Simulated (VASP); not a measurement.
# Nd2ScCl2 (P4/mmm) in VASP: a series of runs

The runs below take Nd2ScCl2 through relaxation of cell and atoms, single point, with PBE.

Program: VASP 6.6.1. These are calculated values, not measurements. Logs are shortened: lines on timing, memory, paths and dates and some standing lists are left out, and cuts for length are marked.

## (1) The cell of the first run

It takes space group P4/mmm (No. 123, tetragonal). The conventional cell has a = 5.965 Å, b = 5.965 Å, c = 8.894 Å, α = 90.00°, β = 90.00°, γ = 90.00°. Within 3.9 Å of Nd (site symmetry mmm) lie 2 Sc at 2.98 Å and 4 Cl at 3.82 Å. Within 3.2 Å of Sc (site symmetry 4/mmm) lie 2 Cl at 2.39 Å and 4 Nd at 2.98 Å. Cl (site symmetry 4mm) has 1 Sc at 2.39 Å within 3.2 Å.

The cell was generated, and may not be a known phase.

## (2) Relaxation of cell and atoms, PBE

The input, INCAR:

```
PREC = Accurate ; ENCUT = 500
EDIFF = 1E-7 ; ISMEAR = 0
SIGMA = 0.1 ; LREAL = False
LASPH = True ; NELM = 200
ALGO = Normal ; ISIF = 3
LWAVE = False ; LCHARG = False
GGA = PE ; IBRION = 2
NSW = 100 ; EDIFFG = -0.01
GGA_COMPAT = False ; NELMIN = 4
LMAXMIX = 6
```

The input, KPOINTS:

```
Automatic mesh
0
Gamma
  6 6 4
```

The input, POSCAR:

```
Nd2ScCl2
1.0
    5.9652684536      0.0000000000      0.0000000000
    0.0000000000      5.9652684536      0.0000000000
    0.0000000000      0.0000000000      8.8936224176
Nd Sc Cl
2 1 2
Direct
    0.0000000000      0.5000000000      0.0000000000
    0.5000000000      0.0000000000      0.0000000000
    0.5000000000      0.5000000000      0.0000000000
    0.5000000000      0.5000000000      0.7313864670
    0.5000000000      0.5000000000      0.2686135330
```

Potentials or basis: VASP PAW PBE potentials, release 64 (Nd_3, Sc_sv, Cl), 4f in core.

The run is started by

```console
$ cat potpaw_PBE.64/Nd_3/POTCAR potpaw_PBE.64/Sc_sv/POTCAR potpaw_PBE.64/Cl/POTCAR > POTCAR
$ mpirun -np 1 vasp_std > vasp.out
```

OUTCAR:

```text
PREC = Accurate
   ENCUT = 500
   EDIFF = 1E-7
   ISMEAR = 0
   LREAL = False
   LASPH = True
   NELM = 200
   ISIF = 3
   GGA = PE
   IBRION = 2
   NSW = 100
   EDIFFG = -0.01
   NELMIN = 4

 ion  position               nearest neighbor table
   1  0.000  0.500  0.000-   3 2.98   3 2.98
   2  0.500  0.000  0.000-   3 2.98   3 2.98
   3  0.500  0.500  0.000-   4 2.39   5 2.39   1 2.98   2 2.98   2 2.98   1 2.98
   4  0.500  0.500  0.731-   3 2.39
   5  0.500  0.500  0.269-   3 2.39

  LATTYP: Found a simple tetragonal cell.
 ALAT       =     5.9652684536
 C/A-ratio  =     1.4909006169

  Lattice vectors:

 A1 = (   5.9652684536,   0.0000000000,   0.0000000000)
 A2 = (   0.0000000000,   5.9652684536,   0.0000000000)
 A3 = (   0.0000000000,   0.0000000000,   8.8936224176)

Analysis of symmetry for initial positions (statically):
=====================================================================
 Subroutine PRICEL returns:
 Original cell was already a primitive cell.

 Routine SETGRP: Setting up the symmetry group for a
 simple tetragonal supercell.

 Subroutine GETGRP returns: Found 16 space group operations
 (whereof 16 operations were pure point group operations)
 out of a pool of 16 trial point group operations.

The static configuration has the point symmetry D_4h.

Analysis of symmetry for dynamics (positions and initial velocities):
=====================================================================
 Subroutine PRICEL returns:
 Original cell was already a primitive cell.

 Routine SETGRP: Setting up the symmetry group for a
 simple tetragonal supercell.

 Subroutine GETGRP returns: Found 16 space group operations
 (whereof 16 operations were pure point group operations)
 out of a pool of 16 trial point group operations.

The dynamic configuration has the point symmetry D_4h.

 Subroutine INISYM returns: Found 16 space group operations
 (whereof 16 operations are pure point group operations),
 and found     1 'primitive' translations

----------------------------------------------------------------------------------------

                                     Primitive cell

  volume of cell :     316.4745

  direct lattice vectors                    reciprocal lattice vectors
     5.965268454  0.000000000  0.000000000     0.167637049  0.000000000  0.000000000
     0.000000000  5.965268454  0.000000000     0.000000000  0.167637049  0.000000000
     0.000000000  0.000000000  8.893622418     0.000000000  0.000000000  0.112440123

  length of vectors
     5.965268454  5.965268454  8.893622418     0.167637049  0.167637049  0.112440123

  position of ions in fractional coordinates (direct lattice)
     0.000000000  0.500000000  0.000000000
     0.500000000  0.000000000  0.000000000
     0.500000000  0.500000000  0.000000000
     0.500000000  0.500000000  0.731386467
     0.500000000  0.500000000  0.268613533

  ion indices of the primitive-cell ions
   primitive index   ion index
                 1           1
                 2           2
                 3           3
                 4           4
                 5           5

----------------------------------------------------------------------------------------

 KPOINTS: Automatic mesh

Automatic generation of k-mesh.
 Grid dimensions read from file:
 generate k-points for:    6    6    4

 Generating k-lattice:

  Cartesian coordinates                     Fractional coordinates (reciprocal lattice)
     0.027939508  0.000000000  0.000000000     0.166666667  0.000000000  0.000000000
     0.000000000  0.027939508  0.000000000     0.000000000  0.166666667  0.000000000
     0.000000000  0.000000000  0.028110031     0.000000000  0.000000000  0.250000000

  Length of vectors
     0.027939508  0.027939508  0.028110031

  Shift w.r.t. Gamma in fractional coordinates (k-lattice)
     0.000000000  0.000000000  0.000000000

 Subroutine IBZKPT returns following result:
 ===========================================

 Found     30 irreducible k-points:

 Following reciprocal coordinates:
            Coordinates               Weight
  0.000000  0.000000  0.000000      1.000000
  0.166667  0.000000  0.000000      4.000000
  0.333333  0.000000  0.000000      4.000000
  0.500000  0.000000  0.000000      2.000000
  0.166667  0.166667  0.000000      4.000000
  0.333333  0.166667  0.000000      8.000000
[... 16 lines left out ...]
  0.333333  0.000000  0.500000      4.000000
  0.500000  0.000000  0.500000      2.000000
 [... further k-points ...]
   k-points           NKPTS =     30   k-points in BZ     NKDIM =     30   number of bands    NBANDS=     28
   number of dos      NEDOS =    301   number of ions     NIONS =      5
   total plane-waves  NPLWV = 161280
   dimension x,y,z NGX =    48 NGY =   48 NGZ =   70
   dimension x,y,z NGXF=    96 NGYF=   96 NGZF=  140
   ions per type =               2   1   2
   NGX,Y,Z   is equivalent  to a cutoff of  13.38, 13.38, 13.08 a.u.
   NGXF,Y,Z  is equivalent  to a cutoff of  26.75, 26.75, 26.17 a.u.
 SYSTEM =  unknown system
   PREC   = accura    normal or accurate (medium, high low for compatibility)
   ISTART =      0    job   : 0-new  1-cont  2-samecut
   ICHARG =      2    charge: 1-file 2-atom 10-const
   ISPIN  =      1    spin polarized calculation?
   LNONCOLLINEAR =      F non collinear calculations
   LSORBIT =      F    spin-orbit coupling
   LASPH  =      T    aspherical Exc in radial PAW
   ENCUT  =  500.0 eV  36.75 Ry    6.06 a.u.  10.88 10.88 16.22*2*pi/ulx,y,z
   NELM   =    200;   NELMIN=  4; NELMDL= -5     # of ELM steps
   EDIFF  = 0.1E-06   stopping-criterion for ELM
   LREAL  =      F    real-space projection
   EDIFFG = -.1E-01   stopping-criterion for IOM
   NSW    =    100    number of steps for IOM
   IBRION =      2    ionic relax: 0-MD 1-quasi-New 2-CG
   NFREE  =      1    steps in history (QN), initial steepest desc. (CG)
   ISIF   =      3    stress and relaxation
   ISYM   =      2    0-nonsym 1-usesym 2-fastsym
   POTIM  = 0.5000    time-step for ionic-motion
   TEBEG  =    0.0;   TEEND  =   0.0 temperature during run
   PSTRESS=    0.0 pullay stress
   NELECT =      47.0000    total number of electrons
   NUPDOWN=      -1.0000    fix difference up-down
   EMIN   =  10.00;   EMAX   =-10.00  energy-range for DOS
   EFERMI =   0.00;   METHOD = LEGACY
   ISMEAR =     0;   SIGMA  =   0.10  broadening in eV -4-tet -1-fermi 0-gaus
   EFERMI_NEDOS =   21; number of points for ismear=-14 and -15
   IALGO  =     38    algorithm
   IMIX   =      4    mixing-type and parameters
     AMIX     =   0.40;   BMIX     =  1.00
     AMIX_MAG =   1.60;   BMIX_MAG =  1.00
  volume/ion in A,a.u.               =      63.29       427.14
  Fermi-wavevector in a.u.,A,eV,Ry     =   0.866951  1.638300 10.226194  0.751604
  Thomas-Fermi vector in A             =   1.985414
   LORBIT       =      0    0 simple, 1 ext, 2 COOP (PROOUT), +10 PAW based schemes
   GGA     = PE    functional components
   LHFCALC =     F    Hartree Fock is set to
   AEXX    =    0.0000 exact exchange contribution
   IVDW    =     0    specifies the selected vdW correction
   LEPSILON=     F    determine dielectric tensor
   LRPA    =     F    only Hartree local field effects (RPA)
 conjugate gradient relaxation of ions
 non-spin polarized calculation
 Gauss-broadening in eV      SIGMA  =   0.10
  energy-cutoff  :      500.00
  volume of cell :      316.47
 maximum number of plane-waves:      8096
 NGX is ok and might be reduce to    48
   NGX = 21   NGY = 21   NGZ = 33

--------------------------------------- Ionic step        1  -------------------------------------------

 number of electron      46.9999999 magnetization

 Free energy of the ion-electron system (eV)
  ---------------------------------------------------
  ext. energy  EPLUGINS =         0.00000000
  ---------------------------------------------------
  free energy    TOTEN  =       -19.94935870 eV

  energy without entropy =      -19.90312919  energy(sigma->0) =      -19.92624395

------------------------ aborting loop because EDIFF is reached ----------------------------------------

  FORCE on cell =-STRESS in cart. coord.  units (eV):
  Direction    XX          YY          ZZ          XY          YZ          ZX
  --------------------------------------------------------------------------------------
  -------------------------------------------------------------------------------------
  Total       -0.2138443     -0.2138443      0.1324317      0.0000000      0.0000000      0.0000000
  in kB       -1.0826038     -1.0826038      0.6704462      0.0000000      0.0000000      0.0000000
  external PRESSURE =      -0.4982538 kB  Pullay stress =       0.0000000 kB

 VOLUME and BASIS-vectors are now :
 -----------------------------------------------------------------------------
  energy-cutoff  :      500.00
  volume of cell :      316.47
      direct lattice vectors                 reciprocal lattice vectors
     5.965268454  0.000000000  0.000000000     0.167637049  0.000000000  0.000000000
     0.000000000  5.965268454  0.000000000     0.000000000  0.167637049  0.000000000
     0.000000000  0.000000000  8.893622418     0.000000000  0.000000000  0.112440123
[... 79 lines left out ...]
 POSITION                                       TOTAL-FORCE (eV/Angst)
 -----------------------------------------------------------------------------------
      0.00000      2.97330      0.00000         0.000000      0.000000      0.000000
      2.97330      0.00000      0.00000         0.000000     -0.000000      0.000000
      2.97330      2.97330      0.00000         0.000000      0.000000      0.000000
      2.97330      2.97330      6.51573         0.000000      0.000000      0.028082
      2.97330      2.97330      2.39512        -0.000000     -0.000000     -0.028082
 -----------------------------------------------------------------------------------
    total drift:                                0.000000      0.000000      0.000000

  FREE ENERGIE OF THE ION-ELECTRON SYSTEM (eV)
  ---------------------------------------------------
  free  energy   TOTEN  =       -19.9501710671 eV

  energy  without entropy=      -19.9022672109  energy(sigma->0) =      -19.92621914

--------------------------------------- Ionic step        4  -------------------------------------------

 number of electron      46.9999997 magnetization

 Free energy of the ion-electron system (eV)
  ---------------------------------------------------
  ext. energy  EPLUGINS =         0.00000000
  ---------------------------------------------------
  free energy    TOTEN  =       -19.95026594 eV

  energy without entropy =      -19.90252470  energy(sigma->0) =      -19.92639532

 E-fermi :   0.1687     XC(G=0):  -5.6067

 val. band max:        0.1603183832   @ k =   0.5000   0.3333   0.0000
 cond. band min:       0.1869783990   @ k =   0.3333   0.1667   0.0000
 fundamental gap:      0.0266600158
 Fermi energy:         0.1687391008

 k-point     1 :       0.0000    0.0000    0.0000
  band No.  band energies     occupation
      1     -48.9856      2.00000
      2     -39.2574      2.00000
      3     -39.2464      2.00000
      4     -27.9213      2.00000
      5     -27.7035      2.00000
      6     -27.7035      2.00000
[... 20 lines left out ...]
     27       0.5501      0.00000
[... 691 lines left out ...]
      6     -27.6712      2.00000
[... 20 lines left out ...]
     27       0.6868      0.00000
     28       0.8150      0.00000

 [... further k-points ...]

------------------------ aborting loop because EDIFF is reached ----------------------------------------

  FORCE on cell =-STRESS in cart. coord.  units (eV):
  Direction    XX          YY          ZZ          XY          YZ          ZX
  --------------------------------------------------------------------------------------
  -------------------------------------------------------------------------------------
  Total        0.0133178      0.0133178      0.0320613      0.0000000      0.0000000      0.0000000
  in kB        0.0678980      0.0678980      0.1634575      0.0000000      0.0000000      0.0000000
  external PRESSURE =       0.0997512 kB  Pullay stress =       0.0000000 kB

 VOLUME and BASIS-vectors are now :
 -----------------------------------------------------------------------------
  energy-cutoff  :      500.00
  volume of cell :      314.26
      direct lattice vectors                 reciprocal lattice vectors
     5.941029708  0.000000000  0.000000000     0.168320990  0.000000000 -0.000000000
    -0.000000000  5.941029708  0.000000000     0.000000000  0.168320990 -0.000000000
     0.000000000  0.000000000  8.903555357     0.000000000 -0.000000000  0.112314683

 POSITION                                       TOTAL-FORCE (eV/Angst)
 -----------------------------------------------------------------------------------
      0.00000      2.97051      8.90356         0.000000      0.000000      0.000000
      2.97051      5.94103      8.90356         0.000000      0.000000      0.000000
      2.97051      2.97051      8.90356         0.000000      0.000000      0.000000
      2.97051      2.97051      6.51165        -0.000000     -0.000000     -0.001372
      2.97051      2.97051      2.39190         0.000000      0.000000      0.001372
 -----------------------------------------------------------------------------------
    total drift:                                0.000000     -0.000000     -0.000000

  FREE ENERGIE OF THE ION-ELECTRON SYSTEM (eV)
  ---------------------------------------------------
  free  energy   TOTEN  =       -19.9502659418 eV

  energy  without entropy=      -19.9025247009  energy(sigma->0) =      -19.92639532

 reached required accuracy - stopping structural energy minimisation
```

It took 30 min on 1 thread of Intel Xeon Platinum 8259CL at 2.50GHz (Skylake/Cascade Lake), shared host; peak memory 0.61 GiB.

Results:

```yaml
Free_energy: -19.9503 eV
Relaxed_volume: 62.85 Å³/atom
Relaxed_cell: a = 5.941 Å, b = 5.941 Å, c = 8.904 Å, α = 90.00°, β = 90.00°, γ = 90.00°
Space_group_after_relaxing_to_0.1_Å: P4/mmm (No. 123)
Energy_gained_by_relaxing: 0.2 meV/atom
Ionic_steps: 4
Pressure_after_relaxing: 0.0 GPa
Band_gap_on_the_k_mesh: zero (an odd number of electrons rules out a gap without spin polarisation)
```

Step by step:
| step | energy change (eV) | largest force (eV/Å) | pressure (GPa) | volume (Å³) |
| --- | --- | --- | --- | --- |
| 1 | 0.0000 | 0.0211 | -0.05 | 316.47 |
| 2 | -0.0007 | 0.0119 | -0.04 | 315.57 |
| 3 | -0.0008 | 0.0281 | -0.03 | 315.11 |
| 4 | -0.0009 | 0.0014 | 0.01 | 314.26 |

Final structure:
```
CELL_PARAMETERS angstrom
5.94103 0.00000 0.00000
0.00000 5.94103 0.00000
0.00000 0.00000 8.90356
ATOMIC_POSITIONS crystal
Nd 0.00000 0.50000 0.00000
Nd 0.50000 0.00000 0.00000
Sc 0.50000 0.50000 0.00000
Cl 0.50000 0.50000 0.73135
Cl 0.50000 0.50000 0.26865
```

Caveat: spin-orbit coupling is left out, which moves the levels of the heavy elements; this functional lacks dispersion, which binds layers or chains, so the pressure and a relaxed spacing across them are unreliable; the 4f electrons are frozen in the core, so they carry no moment and show no levels; an odd number of electrons without spin polarisation forces a metal; a magnetic or distorted state may lie lower; the run has no spin polarisation. With open d or f shells a metallic result of PBE can be an artefact of self-interaction; +U or a hybrid may open a gap.

## (3) Single point, PBE, collinear spin

The input, INCAR:

```
SYSTEM = Nd2ScCl2
PREC = Accurate ; ENCUT = 500
EDIFF = 1E-6 ; ISMEAR = 0
SIGMA = 0.1 ; LREAL = .False.
LASPH = .True. ; NELM = 200
ALGO = Normal ; ISIF = 2
LWAVE = .False. ; LCHARG = .False.
ISPIN = 2 ; MAGMOM = 0 0 1 0 0
LORBIT = 11 ; LMAXMIX = 6
GGA = PE ; NBANDS = 36
GGA_COMPAT = .False.
```

The input, KPOINTS:

```
regular mesh
0
Gamma
  4 4 2
  0 0 0
```

POSCAR is that of step 2.

Potentials or basis: VASP PAW PBE potentials, release 64 (Nd_3, Sc_sv, Cl), 4f in core.

The run is started by

```console
$ cat potpaw_PBE.64/Nd_3/POTCAR potpaw_PBE.64/Sc_sv/POTCAR potpaw_PBE.64/Cl/POTCAR > POTCAR
$ mpirun -np 1 vasp_std > vasp.out
```

Run time: 13 min. Hardware: 1 thread of Intel Xeon Platinum 8259CL at 2.50GHz (Skylake/Cascade Lake), shared host; peak memory 0.65 GiB.

Results (log left out):

```yaml
Free_energy: -19.9816 eV
Pressure: 0.0 GPa
Largest_force: 0.030 eV/Å
Net_moment: 0.00 μB per cell
Valence_electrons_inside_the_program's_atomic_spheres: Nd 8.78; Sc 9.76; Cl 5.11
```

Forces on the atoms (eV/Å):
```
Nd   0.000  0.000  0.000
Nd   0.000  0.000  0.000
Sc   0.000  0.000  0.000
Cl   0.000  0.000 -0.030
Cl   0.000  0.000  0.030
```

Stress tensor (GPa, compression positive):
```
0.01 0.00 0.00
0.00 0.01 0.00
0.00 0.00 0.10
```

Levels at points of the mesh, in eV from the Fermi level:
Spin up:
| k point | band 19 | band 20 | band 21 | band 22 | band 23 | band 24 | band 25 | band 26 | band 27 | band 28 |
| --- | --- | --- | --- | --- | --- | --- | --- | --- | --- | --- |
| (0.00, 0.00, 0.00) | -4.41 | -4.25 | -2.40 | -1.41 | -0.72 | -0.46 | 0.21 | 0.21 | 0.44 | 1.01 |
| (0.50, 0.00, 0.00) | -4.42 | -4.29 | -1.46 | -0.57 | -0.54 | 0.41 | 0.49 | 0.58 | 0.63 | 0.74 |
| (0.50, 0.50, 0.00) | -4.57 | -4.33 | -0.66 | -0.66 | -0.01 | 0.27 | 0.46 | 0.90 | 0.99 | 0.99 |
| (0.00, 0.00, 0.50) | -4.37 | -4.37 | -2.37 | -1.41 | -0.70 | -0.46 | 0.19 | 0.19 | 0.55 | 1.04 |
| (0.50, 0.00, 0.50) | -4.55 | -4.38 | -1.45 | -0.57 | -0.53 | 0.38 | 0.55 | 0.59 | 0.61 | 0.74 |
| (0.50, 0.50, 0.50) | -4.55 | -4.55 | -0.65 | -0.65 | -0.03 | 0.28 | 0.40 | 0.91 | 1.02 | 1.02 |
Spin down:
```
           k point  band 19  band 20  band 21  band 22  band 23  band 24  band 25  band 26  band 27  band 28
(0.00, 0.00, 0.00)    -4.41    -4.25    -2.40    -1.41    -0.72    -0.46     0.21     0.21     0.44     1.01
(0.50, 0.00, 0.00)    -4.42    -4.29    -1.46    -0.57    -0.54     0.41     0.49     0.58     0.63     0.74
(0.50, 0.50, 0.00)    -4.57    -4.33    -0.66    -0.66    -0.01     0.27     0.46     0.90     0.99     0.99
(0.00, 0.00, 0.50)    -4.37    -4.37    -2.37    -1.41    -0.70    -0.46     0.19     0.19     0.55     1.04
(0.50, 0.00, 0.50)    -4.55    -4.38    -1.45    -0.57    -0.53     0.38     0.55     0.59     0.61     0.74
(0.50, 0.50, 0.50)    -4.55    -4.55    -0.65    -0.65    -0.03     0.28     0.40     0.91     1.02     1.02
```

Caveat: the magnetic or orbital state may not be the lowest; the moments typed at the start vanished in this run; spin-orbit coupling is left out, which moves the levels of the heavy elements; this functional lacks dispersion, which binds layers or chains, so the pressure and a relaxed spacing across them are unreliable; the 4f electrons are frozen in the core, so they carry no moment and show no levels.

The gap in the log of VASP goes by the Fermi energy; the results here count the filled bands.